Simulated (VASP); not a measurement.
# LaGaO3 (Pm-3m) in VASP: dielectric tensor with LDA

Aim: the dielectric tensor of LaGaO3 with LDA.

Program: VASP 6.6.1. These are calculated values, not measurements. Logs are shortened: lines on timing, memory, paths and dates and some standing lists are left out, and cuts for length are marked.

## (1) The cell of the first run

The structure is cubic, space group Pm-3m (No. 221). The conventional cell has a = 3.913 Å, b = 3.913 Å, c = 3.913 Å, α = 90.00°, β = 90.00°, γ = 90.00°. La (site symmetry m-3m) has 12 O at 2.77 Å and 8 Ga at 3.39 Å within 3.6 Å. Within 2.6 Å of Ga (site symmetry m-3m) lie 6 O at 1.96 Å. Within 2.6 Å of O (site symmetry 4/mmm) lie 2 Ga at 1.96 Å.

## (2) Dielectric tensor, LDA

Input file INCAR:

```
ALGO = Normal ; EDIFF = 1E-8
ENCUT = 520 ; GGA_COMPAT = F
ISIF = 2 ; ISMEAR = 0
LASPH = T ; LCHARG = F
LEPSILON = T ; LMAXMIX = 6
LREAL = F ; LWAVE = F
NELM = 200 ; PREC = Accurate
SIGMA = 0.01
```

Input file KPOINTS:

```
k-points
0
Gamma
  5 5 5
```

Input file POSCAR:

```
LaGaO3
1.0
    3.9134560000      0.0000000000      0.0000000000
    0.0000000000      3.9134560000      0.0000000000
    0.0000000000      0.0000000000      3.9134560000
La Ga O
1 1 3
Direct
    0.5000000000      0.5000000000      0.5000000000
    0.0000000000      0.0000000000      0.0000000000
    0.0000000000      0.5000000000      0.0000000000
    0.0000000000      0.0000000000      0.5000000000
    0.5000000000      0.0000000000      0.0000000000
```

Potentials or basis: VASP PAW LDA potentials, release 64 (La, Ga_d, O).

The run is started by

```console
cat potpaw_LDA.64/La/POTCAR potpaw_LDA.64/Ga_d/POTCAR potpaw_LDA.64/O/POTCAR > POTCAR
mpirun -np 1 vasp_std > vasp.out
```

OUTCAR:

```text
EDIFF = 1E-8
   ENCUT = 520
   ISIF = 2
   ISMEAR = 0
   LASPH = T
   LEPSILON = T
   LREAL = F
   NELM = 200
   PREC = Accurate

 ion  position               nearest neighbor table
   1  0.500  0.500  0.500-   3 2.77   4 2.77   5 2.77   3 2.77   5 2.77   4 2.77   5 2.77   5 2.77
                             3 2.77   4 2.77   3 2.77   4 2.77
   2  0.000  0.000  0.000-   3 1.96   4 1.96   5 1.96   4 1.96   3 1.96   5 1.96
   3  0.000  0.500  0.000-   2 1.96   2 1.96   1 2.77   1 2.77   1 2.77   1 2.77
   4  0.000  0.000  0.500-   2 1.96   2 1.96   1 2.77   1 2.77   1 2.77   1 2.77
   5  0.500  0.000  0.000-   2 1.96   2 1.96   1 2.77   1 2.77   1 2.77   1 2.77

  LATTYP: Found a simple cubic cell.
 ALAT       =     3.9134560000

  Lattice vectors:

 A1 = (   3.9134560000,   0.0000000000,   0.0000000000)
 A2 = (   0.0000000000,   3.9134560000,   0.0000000000)
 A3 = (   0.0000000000,   0.0000000000,   3.9134560000)

Analysis of symmetry for initial positions (statically):
=====================================================================
 Subroutine PRICEL returns:
 Original cell was already a primitive cell.

 Routine SETGRP: Setting up the symmetry group for a
 simple cubic supercell.

 Subroutine GETGRP returns: Found 48 space group operations
 (whereof 48 operations were pure point group operations)
 out of a pool of 48 trial point group operations.

The static configuration has the point symmetry O_h .

Analysis of symmetry for dynamics (positions and initial velocities):
=====================================================================
 Subroutine PRICEL returns:
 Original cell was already a primitive cell.

 Routine SETGRP: Setting up the symmetry group for a
 simple cubic supercell.

 Subroutine GETGRP returns: Found 48 space group operations
 (whereof 48 operations were pure point group operations)
 out of a pool of 48 trial point group operations.

The dynamic configuration has the point symmetry O_h .

 Subroutine INISYM returns: Found 48 space group operations
 (whereof 48 operations are pure point group operations),
 and found     1 'primitive' translations

----------------------------------------------------------------------------------------

                                     Primitive cell

  volume of cell :      59.9351

  direct lattice vectors                    reciprocal lattice vectors
     3.913456000  0.000000000  0.000000000     0.255528617  0.000000000  0.000000000
     0.000000000  3.913456000  0.000000000     0.000000000  0.255528617  0.000000000
     0.000000000  0.000000000  3.913456000     0.000000000  0.000000000  0.255528617

  length of vectors
     3.913456000  3.913456000  3.913456000     0.255528617  0.255528617  0.255528617

  position of ions in fractional coordinates (direct lattice)
     0.500000000  0.500000000  0.500000000
     0.000000000  0.000000000  0.000000000
     0.000000000  0.500000000  0.000000000
     0.000000000  0.000000000  0.500000000
     0.500000000  0.000000000  0.000000000

  ion indices of the primitive-cell ions
   primitive index   ion index
                 1           1
                 2           2
                 3           3
                 4           4
                 5           5

----------------------------------------------------------------------------------------

 KPOINTS: k-points

Automatic generation of k-mesh.
 Grid dimensions read from file:
 generate k-points for:    5    5    5

 Generating k-lattice:

  Cartesian coordinates                     Fractional coordinates (reciprocal lattice)
     0.051105723  0.000000000  0.000000000     0.200000000  0.000000000  0.000000000
     0.000000000  0.051105723  0.000000000     0.000000000  0.200000000  0.000000000
     0.000000000  0.000000000  0.051105723     0.000000000  0.000000000  0.200000000

[... 75 lines left out ...]
  volume of cell :       59.94
 maximum number of plane-waves:      1628
 NGX is ok and might be reduce to    30

--------------------------------------- Ionic step        1  -------------------------------------------

 number of electron      41.9999995 magnetization

 E-fermi :   6.4922     XC(G=0): -12.2068

 val. band max:        6.4359261134   @ k =   0.4000   0.4000   0.0000
 cond. band min:       9.7770425789   @ k =   0.0000   0.0000   0.0000
 fundamental gap:      3.3411164655
 Fermi energy:         6.4922298150

 k-point     1 :       0.0000    0.0000    0.0000
  band No.  band energies     occupation
      1     -24.0894      2.00000
      2     -11.1677      2.00000
      3      -9.7404      2.00000
      4      -9.7404      2.00000
      5      -7.6660      2.00000
      6      -7.6660      2.00000
[... 269 lines left out ...]
     24      10.4024      0.00000
     25      10.5272      0.00000

  FORCE on cell =-STRESS in cart. coord.  units (eV):
  Direction    XX          YY          ZZ          XY          YZ          ZX
  --------------------------------------------------------------------------------------
  -------------------------------------------------------------------------------------
  Total       -4.2168139     -4.2168139     -4.2168139     -0.0000000      0.0000000     -0.0000000
  in kB     -112.7232893   -112.7232893   -112.7232893     -0.0000000      0.0000000     -0.0000000
  external PRESSURE =    -112.7232893 kB  Pullay stress =       0.0000000 kB

 VOLUME and BASIS-vectors are now :
 -----------------------------------------------------------------------------
  energy-cutoff  :      520.00
  volume of cell :       59.94
      direct lattice vectors                 reciprocal lattice vectors
     3.913456000  0.000000000  0.000000000     0.255528617  0.000000000  0.000000000
     0.000000000  3.913456000  0.000000000     0.000000000  0.255528617  0.000000000
     0.000000000  0.000000000  3.913456000     0.000000000  0.000000000  0.255528617

 POSITION                                       TOTAL-FORCE (eV/Angst)
 -----------------------------------------------------------------------------------
      1.95673      1.95673      1.95673         0.000000      0.000000      0.000000
      0.00000      0.00000      0.00000         0.000000      0.000000      0.000000
      0.00000      1.95673      0.00000         0.000000      0.000000      0.000000
      0.00000      0.00000      1.95673         0.000000      0.000000      0.000000
      1.95673      0.00000      0.00000         0.000000      0.000000      0.000000
 -----------------------------------------------------------------------------------
    total drift:                                0.000000     -0.000000      0.000000

  FREE ENERGIE OF THE ION-ELECTRON SYSTEM (eV)
  ---------------------------------------------------
  free  energy   TOTEN  =       -40.0918704757 eV

  energy  without entropy=      -40.0918704757  energy(sigma->0) =      -40.09187048

 HEAD OF MICROSCOPIC STATIC DIELECTRIC TENSOR (INDEPENDENT PARTICLE, excluding Hartree and local field effects)
 ------------------------------------------------------
           5.378539    -0.000000    -0.000000
          -0.000000     5.378539    -0.000000
          -0.000000     0.000000     5.378539
 ------------------------------------------------------

 Free energy of the ion-electron system (eV)
  ---------------------------------------------------
  ---------------------------------------------------
  free energy    TOTEN  =        -0.73130482 eV

  energy without entropy =       -0.73130482

------------------------ aborting loop because EDIFF is reached ----------------------------------------

--------------------------------------- Ionic step        2  -------------------------------------------

------------------------ aborting loop because EDIFF is reached ----------------------------------------

--------------------------------------- Ionic step        3  -------------------------------------------

 Free energy of the ion-electron system (eV)
  ---------------------------------------------------
  ---------------------------------------------------
  free energy    TOTEN  =        -0.73058850 eV

  energy without entropy =       -0.73058850

------------------------ aborting loop because EDIFF is reached ----------------------------------------

 PIEZOELECTRIC TENSOR FIELD DIRECTION 3  (e Angst)
 -----------------------------------------------------------------------------
     0.00447  0.00000 -0.00000           (  0.00005  0.00000 -0.00000)
     0.00000  0.00447  0.00000           (  0.00000  0.00005  0.00000)
    -0.00000  0.00000 -0.00838           ( -0.00000  0.00000 -0.00016)

 PIEZOELECTRIC TENSOR FIELD DIRECTION 3  (C/m^2)
 -----------------------------------------------------------------------------
     0.00119  0.00000 -0.00000
     0.00000  0.00119  0.00000
    -0.00000  0.00000 -0.00224

 MACROSCOPIC STATIC DIELECTRIC TENSOR (including local field effects in DFT)
 ------------------------------------------------------
           5.208177     0.000000     0.000000
           0.000000     5.208177    -0.000000
           0.000000     0.000000     5.208177
 ------------------------------------------------------

 PIEZOELECTRIC TENSOR (including local field effects)  for field in x, y, z        (e  Angst)
          XX          YY          ZZ          XY          YZ          ZX
  --------------------------------------------------------------------------------
  x     0.00000     0.00000     0.00000     0.00000     0.00000     0.00000
  y     0.00000     0.00000     0.00000     0.00000     0.00000     0.00000
  z     0.00000     0.00000     0.00000     0.00000     0.00000     0.00000

 PIEZOELECTRIC TENSOR (including local field effects)  for field in x, y, z        (C/m^2)
          XX          YY          ZZ          XY          YZ          ZX
  --------------------------------------------------------------------------------
  x     0.00000     0.00000     0.00000     0.00000     0.00000     0.00000
  y     0.00000     0.00000     0.00000     0.00000     0.00000     0.00000
  z     0.00000     0.00000     0.00000     0.00000     0.00000     0.00000

 BORN EFFECTIVE CHARGES (including local field effects) (in |e|, cummulative output)
 ---------------------------------------------------------------------------------
 ion    1
    1     4.58856     0.00000     0.00000
    2    -0.00000     4.58856     0.00000
    3     0.00000     0.00000     4.58856
 ion    2
    1     3.18792     0.00000     0.00000
    2     0.00000     3.18792     0.00000
    3     0.00000     0.00000     3.18792
 ion    3
    1    -2.44536    -0.00000     0.00000
    2     0.00000    -2.88576    -0.00000
    3    -0.00000     0.00000    -2.44536
 ion    4
    1    -2.44536    -0.00000    -0.00000
    2     0.00000    -2.44536    -0.00000
    3    -0.00000     0.00000    -2.88576
 ion    5
    1    -2.88576    -0.00000    -0.00000
    2     0.00000    -2.44536    -0.00000
    3     0.00000     0.00000    -2.44536
```

Wall time 8.4 min (1 thread of Intel Xeon 8481C, shared host); peak memory 0.22 GiB.

What came out:

```yaml
Band_gap_on_the_k_mesh: 3.34 eV (least direct gap 3.54 eV)
Electronic_dielectric_tensor_diagonal: 5.21
Born_charges_mean_of_the_diagonal: La +4.59; Ga +3.19; O -2.59 e
```

Electronic dielectric tensor:
```
5.21 0.00 0.00
0.00 5.21 0.00
0.00 0.00 5.21
```

Born effective charge tensors (e):
atom 1, La
```
4.59 0.00 0.00
0.00 4.59 0.00
0.00 0.00 4.59
```
atom 2, Ga
```
3.19 0.00 0.00
0.00 3.19 0.00
0.00 0.00 3.19
```
atom 3, O
```
-2.45  0.00  0.00
 0.00 -2.89  0.00
 0.00  0.00 -2.45
```
atom 4, O
```
-2.45  0.00  0.00
 0.00 -2.45  0.00
 0.00  0.00 -2.89
```
atom 5, O
```
-2.89  0.00  0.00
 0.00 -2.45  0.00
 0.00  0.00 -2.45
```

Caveat: spin-orbit coupling is left out, which moves the levels of the heavy elements; an odd mesh through Γ misses points on the zone boundary, where band edges can lie.
